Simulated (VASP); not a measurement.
Input of a VASP 6.6.1 run:

INCAR

```
SYSTEM = BeAl15N15
PREC = Accurate
ENCUT = 520
EDIFF = 1E-6
ISMEAR = -1
SIGMA = 0.01
LREAL = Auto
LASPH = .TRUE.
NELM = 120
ALGO = Normal
ISIF = 2
LWAVE = .FALSE.
LCHARG = .TRUE.
LELF = .TRUE.
LVHAR = .TRUE.
NBANDS = 82
GGA_COMPAT = .FALSE.
```

File KPOINTS:

```
Automatic mesh
0
Gamma
  1 1 1
  0.25 0.25 0.25
```

File POSCAR:

```
BeAl15N15
1.0
    6.2595139100      0.0000000600      0.0000000000
   -3.1297570100      5.4208980300      0.0000000000
    0.0000000000      0.0000000000     10.0348065900
Al Be N
15 1 15
Direct
    0.3376045600      0.1651606600      0.2483025800
    0.3454869400      0.1541487600      0.7397646800
    0.1729533300      0.3294811900      1.0002402700
    0.3301852500      0.6682547700      0.2538324100
    0.1583721100      0.8575254600      0.5051996300
    0.3466140200      0.6584869000      0.7492506600
    0.1704682600      0.8304413400      0.9965857500
    0.8332621200      0.1705410000      0.2536734300
    0.6421294000      0.3413323400      0.5039881400
    0.8441240100      0.1549963200      0.7483019200
    0.6708780800      0.3311147000      0.9960641100
    0.8317900700      0.6684280100      0.2524630000
    0.6568219800      0.8437527400      0.4982691600
    0.8418398800      0.6581204300      0.7502795300
    0.6726212900      0.8304927300      1.0021916900
    0.1309259900      0.3691849200      0.4871761800
    0.1701944900      0.3318480800      0.1918166000
    0.3360437700      0.1650335000      0.9336473300
    0.2526617200      0.2455071600      0.5808005300
    0.3140213800      0.6774312600      0.4415807700
    0.1647943700      0.8311634000      0.1868663200
    0.3393715200      0.6629826000      0.9390377500
    0.1739058800      0.8102470100      0.6938495100
    0.8234384300      0.1859180900      0.4413179600
    0.6702446500      0.3345559300      0.1866206600
    0.8405413700      0.1647303000      0.9388630800
    0.6893737200      0.3263974600      0.6933600700
    0.8235066800      0.6781242500      0.4432864800
    0.6666371600      0.8344808900      0.1915431100
    0.8362317200      0.6652033300      0.9392112800
    0.6754125100      0.8243661600      0.6884277300
```

Potentials or basis: VASP PAW LDA potentials, release 64 (Al, Be, N).

Command:

```sh
$ cat potpaw_LDA.64/Al/POTCAR potpaw_LDA.64/Be/POTCAR potpaw_LDA.64/N/POTCAR > POTCAR
$ mpirun -np 1 vasp_std > vasp.out
```

Question: What does it give for the largest force?

Answer: 0.394 eV/Å.

Question: Predict the pressure.

Answer: -9.6 GPa.

Question: Predict the band gap on the k mesh.

Answer: 1.17 eV.

Forces in eV/Å, atoms in the order of the input:
```
Al   0.125 -0.157 -0.212
Al   0.184 -0.057 -0.190
Al  -0.128  0.100  0.006
Al   0.066 -0.003  0.054
Al   0.103 -0.122  0.160
Al  -0.085  0.079  0.078
Al  -0.125  0.016 -0.025
Al   0.089 -0.069  0.066
Al   0.192  0.005  0.244
Al  -0.177  0.042  0.097
Al  -0.057  0.084  0.013
Al   0.104 -0.041 -0.023
Al  -0.226  0.118 -0.032
Al   0.164 -0.102  0.025
Al  -0.119  0.080 -0.011
Be  -0.133  0.081 -0.061
N   -0.129  0.062  0.090
N    0.136 -0.065 -0.042
N    0.120 -0.068  0.192
N    0.177 -0.100  0.022
N   -0.063  0.130  0.013
N    0.123 -0.122  0.066
N   -0.167  0.305 -0.141
N    0.131 -0.058  0.032
N   -0.203  0.148 -0.016
N    0.150 -0.189  0.007
N   -0.288 -0.060 -0.146
N    0.047 -0.110 -0.376
N   -0.150  0.071 -0.015
N    0.151 -0.067  0.017
N   -0.009  0.070  0.106
```

Caveat: the k points lie up to 0.58 Å⁻¹ apart.

Cost: the LDA single point behind this (31 atoms in its input) took 5.6 min of wall time on one MPI rank of Intel Xeon 8481C. The host was shared with other jobs.
